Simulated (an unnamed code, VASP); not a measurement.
One calculation of Te2Mo, two programs

File INCAR:

```
PREC = Accurate
ENCUT = 520
EDIFF = 1E-6
ISMEAR = 0
SIGMA = 0.05
LREAL = False
LASPH = True
NELM = 100
ALGO = Normal
ISIF = 2
LWAVE = False
LCHARG = False
GGA = PE
NBANDS = 35
```

The input KPOINTS:

```
regular mesh
0
Gamma
  9 9 2
```

The input POSCAR:

```
Te2Mo
1.0
   -1.7785332447     -3.0805099428      0.0000000000
    1.7785332447     -3.0805099428      0.0000000000
    0.0000000000     -4.1075519577     15.2047171722
Te Mo
4 2
Direct
    0.5792660683      0.5792660683      0.1310943429
   -0.0874172651     -0.0874172651      0.6310943429
    0.4207172651      0.4207172651      0.3689056571
   -0.2459660683     -0.2459660683      0.8689056571
    0.1666416667      0.1666416667      0.7500000000
    0.1666583333      0.1666583333      0.2500000000
```

Input for the unnamed code:

```yaml
crystal:
  lattice:
    - [-1.7785332447, -3.0805099428, 0.0]
    - [1.7785332447, -3.0805099428, 0.0]
    - [0.0, -4.1075519577, 15.2047171722]
  atoms:
    - { symbol: Te, position: [0.5792660683, 0.5792660683, 0.1310943429] }
    - { symbol: Te, position: [-0.0874172651, -0.0874172651, 0.6310943429] }
    - { symbol: Te, position: [0.4207172651, 0.4207172651, 0.3689056571] }
    - { symbol: Te, position: [-0.2459660683, -0.2459660683, 0.8689056571] }
    - { symbol: Mo, position: [0.1666416667, 0.1666416667, 0.75] }
    - { symbol: Mo, position: [0.1666583333, 0.1666583333, 0.25] }
basis:
  ecutwfc: 420
kpoints:
  mp_grid: { grid: [9, 9, 2] }
hamiltonian:
  xc: pbe
scf:
  occupations: { method: gaussian, width: 0.05 }
output:
  forces: true
  stress: true
  eigenvalues: true
```

Alike in both runs: task single point; functional PBE; k mesh 9 × 9 × 2; occupations gaussian, width 0.05 eV; no spin polarisation.

|  | VASP | unnamed code |
| --- | --- | --- |
| version | VASP 6.6.1 | unnamed code |
| potentials or method | VASP PAW PBE potentials, release 64 (Te, Mo_sv) | scalar-relativistic, plane waves, PAW |
| plane-wave cutoff (eV) | 520 | 420 |
| valence electrons in the cell | 52 | 92 |

```tsv
	VASP	unnamed code	unnamed code less VASP
gap on the k mesh at the Fermi level (eV)	1.05	1.05	+0.001
least direct gap on the mesh (eV)	1.05	1.05	+0.001
pressure (GPa)	0.3	0.3	-0.01
traceless stress, the component that is largest in VASP (GPa)	0.50	0.45	-0.055
rms of the force components (eV/Å)	0.039	0.043	+0.0039
```

Atom by atom the forces differ by 0.006 eV/Å (rms over components). With one functional, cell and mesh, what is left measures potentials, basis and numerics. VASP's potentials hold 52 valence electrons a cell and the unnamed code's 92, so a difference there can come from the potentials and not from the codes.

Neither program's run includes spin-orbit coupling.

How long it took:

|  | unnamed code | VASP |
| --- | --- | --- |
| wall time | 12 s | not given |
| run on | 2 threads | 1 core |
| processor | Arm Neoverse V2 | Intel Xeon 6975P-C (Granite Rapids) |
| launch command | `dft run input.yaml --threads 2 --pin off --max-ram 5120MiB --backend cpu --events-out ev --progress --plain --runs-dir out` | `mpirun -np 1 vasp_std > vasp.out` |

Each run was timed once on a host shared with other jobs, which can slow it. A time includes anything else that the run computed. The unnamed code was a development build.
